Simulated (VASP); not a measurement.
# Na2H (P4mm) in VASP: relaxation of cell and atoms with PBE

Aim: the relaxation of cell and atoms of Na2H with PBE.

Everything below comes from runs of VASP 6.6.1. Logs are shortened: lines on timing, memory, paths and dates and some standing lists are left out, and cuts for length are marked.

## 1. The cell of the first run

The structure is tetragonal, space group P4mm (No. 99). The conventional cell has a = 3.314 Å, b = 3.314 Å, c = 6.169 Å, α = 90.00°, β = 90.00°, γ = 90.00°. Na (site symmetry 4mm) has 1 H at 2.40 Å and 4 Na at 3.31 Å within 3.4 Å. Na (site symmetry 4mm) has 4 H at 2.41 Å and 4 Na at 3.31 Å within 3.4 Å. H (site symmetry 4mm) has 5 Na at 2.40 to 2.41 Å and 4 H at 3.31 Å within 3.4 Å.

## 2. Relaxation of cell and atoms, PBE

File INCAR:

```
SYSTEM = Na2H
  PREC = Accurate
  ENCUT = 600
  EDIFF = 1E-6
  ISMEAR = 0
  SIGMA = 0.1
  LREAL = .FALSE.
  LASPH = .TRUE.
  NELM = 80
  ALGO = Normal
  ISIF = 3
  LWAVE = .FALSE.
  LCHARG = .FALSE.
  GGA = PE
  IBRION = 2
  NSW = 100
  EDIFFG = -0.01
```

File KPOINTS:

```
regular mesh
0
G
  14 14 8
  0 0 0
```

File POSCAR:

```
Na2H
1.0
    3.3140210686      0.0000000000      0.0000000000
    0.0000000000      3.3140210686      0.0000000000
    0.0000000000      0.0000000000      6.1691696520
Na H
2 1
Direct
    0.0000000000      0.0000000000      0.0445917391
    0.5000000000      0.5000000000      0.5219915369
    0.0000000000      0.0000000000      0.4334167241
```

Potentials or basis: VASP PAW PBE potentials, release 64 (Na_pv, H).

Launch:

```sh
> cat potpaw_PBE.64/Na_pv/POTCAR potpaw_PBE.64/H/POTCAR > POTCAR
> mpirun -np 1 vasp_std > vasp.out
```

OUTCAR:

```text
SYSTEM = Na2H
   PREC = Accurate
   ENCUT = 600
   EDIFF = 1E-6
   ISMEAR = 0
   LREAL = .FALSE.
   LASPH = .TRUE.
   NELM = 80
   ISIF = 3
   GGA = PE
   IBRION = 2
   NSW = 100
   EDIFFG = -0.01

 ion  position               nearest neighbor table
   1  0.000  0.000  0.045-
   2  0.500  0.500  0.522-
   3  0.000  0.000  0.433-

  LATTYP: Found a simple tetragonal cell.
 ALAT       =     3.3140210686
 C/A-ratio  =     1.8615360386

  Lattice vectors:

 A1 = (   3.3140210686,   0.0000000000,   0.0000000000)
 A2 = (   0.0000000000,   3.3140210686,   0.0000000000)
 A3 = (   0.0000000000,   0.0000000000,   6.1691696520)

Analysis of symmetry for initial positions (statically):
=====================================================================
 Subroutine PRICEL returns:
 Original cell was already a primitive cell.

 Routine SETGRP: Setting up the symmetry group for a
 simple tetragonal supercell.

 Subroutine GETGRP returns: Found  8 space group operations
 (whereof  8 operations were pure point group operations)
 out of a pool of 16 trial point group operations.

The static configuration has the point symmetry C_4v.

Analysis of symmetry for dynamics (positions and initial velocities):
=====================================================================
 Subroutine PRICEL returns:
 Original cell was already a primitive cell.

 Routine SETGRP: Setting up the symmetry group for a
 simple tetragonal supercell.

 Subroutine GETGRP returns: Found  8 space group operations
 (whereof  8 operations were pure point group operations)
 out of a pool of 16 trial point group operations.

The dynamic configuration has the point symmetry C_4v.

 Subroutine INISYM returns: Found  8 space group operations
 (whereof  8 operations are pure point group operations),
 and found     1 'primitive' translations

----------------------------------------------------------------------------------------

                                     Primitive cell

  volume of cell :      67.7544

  direct lattice vectors                    reciprocal lattice vectors
     3.314021069  0.000000000  0.000000000     0.301748233  0.000000000  0.000000000
     0.000000000  3.314021069  0.000000000     0.000000000  0.301748233  0.000000000
     0.000000000  0.000000000  6.169169652     0.000000000  0.000000000  0.162096369

  length of vectors
     3.314021069  3.314021069  6.169169652     0.301748233  0.301748233  0.162096369

  position of ions in fractional coordinates (direct lattice)
     0.000000000  0.000000000  0.044591739
     0.500000000  0.500000000  0.521991537
     0.000000000  0.000000000  0.433416724

  ion indices of the primitive-cell ions
   primitive index   ion index
                 1           1
                 2           2
                 3           3

----------------------------------------------------------------------------------------

 KPOINTS: regular mesh

Automatic generation of k-mesh.
 Grid dimensions read from file:
 generate k-points for:   14   14    8

 Generating k-lattice:

  Cartesian coordinates                     Fractional coordinates (reciprocal lattice)
     0.021553445  0.000000000  0.000000000     0.071428571  0.000000000  0.000000000
     0.000000000  0.021553445  0.000000000     0.000000000  0.071428571  0.000000000
     0.000000000  0.000000000  0.020262046     0.000000000  0.000000000  0.125000000

  Length of vectors
     0.021553445  0.021553445  0.020262046

  Shift w.r.t. Gamma in fractional coordinates (k-lattice)
     0.000000000  0.000000000  0.000000000

 Subroutine IBZKPT returns following result:
 ===========================================

 Found    180 irreducible k-points:

 Following reciprocal coordinates:
            Coordinates               Weight
  0.000000  0.000000  0.000000      1.000000
  0.071429  0.000000  0.000000      4.000000
  0.142857  0.000000  0.000000      4.000000
  0.214286  0.000000  0.000000      4.000000
  0.285714  0.000000  0.000000      4.000000
  0.357143  0.000000  0.000000      4.000000
[... 16 lines left out ...]
  0.285714  0.214286  0.000000      8.000000
  0.357143  0.214286  0.000000      8.000000
 [... further k-points ...]
   k-points           NKPTS =    180   k-points in BZ     NKDIM =    180   number of bands    NBANDS=     11
   number of dos      NEDOS =    301   number of ions     NIONS =      3
   total plane-waves  NPLWV =  39200
   dimension x,y,z NGX =    28 NGY =   28 NGZ =   50
   dimension x,y,z NGXF=    56 NGYF=   56 NGZF=  100
   ions per type =               2   1
   NGX,Y,Z   is equivalent  to a cutoff of  14.05, 14.05, 13.47 a.u.
   NGXF,Y,Z  is equivalent  to a cutoff of  28.09, 28.09, 26.95 a.u.
 SYSTEM =  Na2H
   PREC   = accura    normal or accurate (medium, high low for compatibility)
   ISTART =      0    job   : 0-new  1-cont  2-samecut
   ICHARG =      2    charge: 1-file 2-atom 10-const
   ISPIN  =      1    spin polarized calculation?
   LNONCOLLINEAR =      F non collinear calculations
   LSORBIT =      F    spin-orbit coupling
   LASPH  =      T    aspherical Exc in radial PAW
   ENCUT  =  600.0 eV  44.10 Ry    6.64 a.u.   6.62  6.62 12.32*2*pi/ulx,y,z
   NELM   =     80;   NELMIN=  2; NELMDL= -5     # of ELM steps
   EDIFF  = 0.1E-05   stopping-criterion for ELM
   LREAL  =      F    real-space projection
   EDIFFG = -.1E-01   stopping-criterion for IOM
   NSW    =    100    number of steps for IOM
   IBRION =      2    ionic relax: 0-MD 1-quasi-New 2-CG
   NFREE  =      1    steps in history (QN), initial steepest desc. (CG)
   ISIF   =      3    stress and relaxation
   ISYM   =      2    0-nonsym 1-usesym 2-fastsym
   POTIM  = 0.5000    time-step for ionic-motion
   TEBEG  =    0.0;   TEEND  =   0.0 temperature during run
   PSTRESS=    0.0 pullay stress
   NELECT =      15.0000    total number of electrons
   NUPDOWN=      -1.0000    fix difference up-down
   EMIN   =  10.00;   EMAX   =-10.00  energy-range for DOS
   EFERMI =   0.00;   METHOD = LEGACY
   ISMEAR =     0;   SIGMA  =   0.10  broadening in eV -4-tet -1-fermi 0-gaus
   EFERMI_NEDOS =   21; number of points for ismear=-14 and -15
   IALGO  =     38    algorithm
   IMIX   =      4    mixing-type and parameters
     AMIX     =   0.40;   BMIX     =  1.00
     AMIX_MAG =   1.60;   BMIX_MAG =  1.00
  volume/ion in A,a.u.               =      22.58       152.41
  Fermi-wavevector in a.u.,A,eV,Ry     =   0.990359  1.871508 13.344754  0.980812
  Thomas-Fermi vector in A             =   2.122024
   LORBIT       =      0    0 simple, 1 ext, 2 COOP (PROOUT), +10 PAW based schemes
   GGA     = PE    functional components
   LHFCALC =     F    Hartree Fock is set to
   AEXX    =    0.0000 exact exchange contribution
   IVDW    =     0    specifies the selected vdW correction
   LEPSILON=     F    determine dielectric tensor
   LRPA    =     F    only Hartree local field effects (RPA)
 conjugate gradient relaxation of ions
 non-spin polarized calculation
 Gauss-broadening in eV      SIGMA  =   0.10
  energy-cutoff  :      600.00
  volume of cell :       67.75
 maximum number of plane-waves:      2284
 NGX is ok and might be reduce to    28

--------------------------------------- Ionic step        1  -------------------------------------------

 number of electron      14.9999993 magnetization

 Free energy of the ion-electron system (eV)
  ---------------------------------------------------
  ext. energy  EPLUGINS =         0.00000000
  ---------------------------------------------------
  free energy    TOTEN  =        -6.02881203 eV

  energy without entropy =       -6.02376669  energy(sigma->0) =       -6.02628936

------------------------ aborting loop because EDIFF is reached ----------------------------------------

  FORCE on cell =-STRESS in cart. coord.  units (eV):
  Direction    XX          YY          ZZ          XY          YZ          ZX
  --------------------------------------------------------------------------------------
  -------------------------------------------------------------------------------------
  Total       -0.0091723     -0.0091723      0.0471162      0.0000000      0.0000000     -0.0000000
  in kB       -0.2168958     -0.2168958      1.1141509      0.0000000      0.0000000     -0.0000000
  external PRESSURE =       0.2267865 kB  Pullay stress =       0.0000000 kB
[... 207 lines left out ...]
  energy  without entropy=       -6.0246700343  energy(sigma->0) =       -6.02707418

--------------------------------------- Ionic step        7  -------------------------------------------

 number of electron      14.9999982 magnetization

 Free energy of the ion-electron system (eV)
  ---------------------------------------------------
  ext. energy  EPLUGINS =         0.00000000
  ---------------------------------------------------
  free energy    TOTEN  =        -6.02953063 eV

  energy without entropy =       -6.02468303  energy(sigma->0) =       -6.02710683

 E-fermi :   0.6728     XC(G=0):  -6.9173

 val. band max:        0.6457438142   @ k =   0.3571   0.0714   0.0000
 cond. band min:       0.6753145111   @ k =   0.3571   0.2143   0.3750
 fundamental gap:      0.0295706969
 Fermi energy:         0.6728349636

 k-point     1 :       0.0000    0.0000    0.0000
  band No.  band energies     occupation
      1     -24.2789      2.00000
      2     -24.2789      2.00000
      3     -24.2615      2.00000
      4     -24.0947      2.00000
      5     -24.0111      2.00000
      6     -24.0111      2.00000
      7      -4.3526      2.00000
      8      -0.5120      2.00000
      9       1.0995      0.00000
     10       7.8849      0.00000
     11       9.2499      0.00000
[... 309 lines left out ...]
 k-point    24 :       0.3571    0.2143    0.0000
  band No.  band energies     occupation
      1     -24.3273      2.00000
      2     -24.2982      2.00000
      3     -24.2520      2.00000
      4     -24.0876      2.00000
      5     -24.0599      2.00000
      6     -24.0301      2.00000
      7      -2.6324      2.00000
      8       1.0879      0.00000
      9       3.1690      0.00000
     10       4.0049      0.00000
     11       5.8652      0.00000

 [... further k-points ...]

------------------------ aborting loop because EDIFF is reached ----------------------------------------

  FORCE on cell =-STRESS in cart. coord.  units (eV):
  Direction    XX          YY          ZZ          XY          YZ          ZX
  --------------------------------------------------------------------------------------
  -------------------------------------------------------------------------------------
  Total        0.0048717      0.0048717     -0.0066881      0.0000000      0.0000000      0.0000000
  in kB        0.1143037      0.1143037     -0.1569225      0.0000000      0.0000000      0.0000000
  external PRESSURE =       0.0238950 kB  Pullay stress =       0.0000000 kB
[... 18 lines left out ...]
  FREE ENERGIE OF THE ION-ELECTRON SYSTEM (eV)
  ---------------------------------------------------
  free  energy   TOTEN  =        -6.0295306346 eV

  energy  without entropy=       -6.0246830334  energy(sigma->0) =       -6.02710683

 reached required accuracy - stopping structural energy minimisation
```

Wall time 3.3 min (1 thread of Intel Xeon 6975P-C (Granite Rapids), shared host); peak memory 0.29 GiB.

What came out:

* Free energy: -6.0295 eV
* Relaxed volume: 22.76 Å³/atom
* Relaxed cell: a = 3.309 Å, b = 3.309 Å, c = 6.236 Å, α = 90.00°, β = 90.00°, γ = 90.00°
* Space group after relaxing (to 0.1 Å): P4mm (No. 99)
* Energy gained by relaxing: 0.2 meV/atom
* Ionic steps: 7
* Pressure after relaxing: 0.0 GPa
* Largest force after relaxing: 0.007 eV/Å
* Band gap on the k mesh: zero (an odd number of electrons rules out a gap without spin polarisation)

Forces in eV/Å, atoms in the order of the input:
```
Na   0.000  0.000  0.003
Na   0.000  0.000  0.004
H    0.000  0.000 -0.007
```

The path:
```
step  energy change (eV)  largest force (eV/Å)  pressure (GPa)  volume (Å³)
   1              0.0000                0.0261            0.02        67.75
   2             -0.0001                0.0239           -0.01        67.79
   3             -0.0003                0.0200            0.03        67.88
   4             -0.0006                0.0136            0.01        68.07
   5             -0.0005                0.0074            0.00        68.44
   6             -0.0007                0.0104            0.01        68.22
   7             -0.0007                0.0067            0.00        68.29
```

Final structure:
```yaml
crystal:
  lattice:
    - [3.30907, 0.00000, 0.00000]
    - [0.00000, 3.30907, 0.00000]
    - [0.00000, 0.00000, 6.23614]
  atoms:
    - { symbol: Na, position: [0.00000, 0.00000, 0.04805] }
    - { symbol: Na, position: [0.50000, 0.50000, 0.52070] }
    - { symbol: H, position: [0.00000, 0.00000, 0.43125] }
```

Levels at points of the mesh, in eV from the Fermi level:
```
           k point  band 5  band 6  band 7  band 8  band 9  band 10
(0.00, 0.00, 0.00)  -24.68  -24.68   -5.03   -1.18    0.43     7.21
(0.50, 0.00, 0.00)  -24.75  -24.68   -3.22   -0.03    2.21     3.47
(0.50, 0.50, 0.00)  -24.74  -24.74   -2.11    2.98    2.98     3.39
(0.00, 0.00, 0.50)  -24.68  -24.68   -4.78   -2.42    2.92     4.88
(0.50, 0.00, 0.50)  -24.75  -24.68   -3.14    0.64    1.20     1.27
(0.50, 0.50, 0.50)  -24.74  -24.74   -2.08    3.65    3.65     3.72
```

The gap in the log of VASP goes by the Fermi energy; the results here count the filled bands.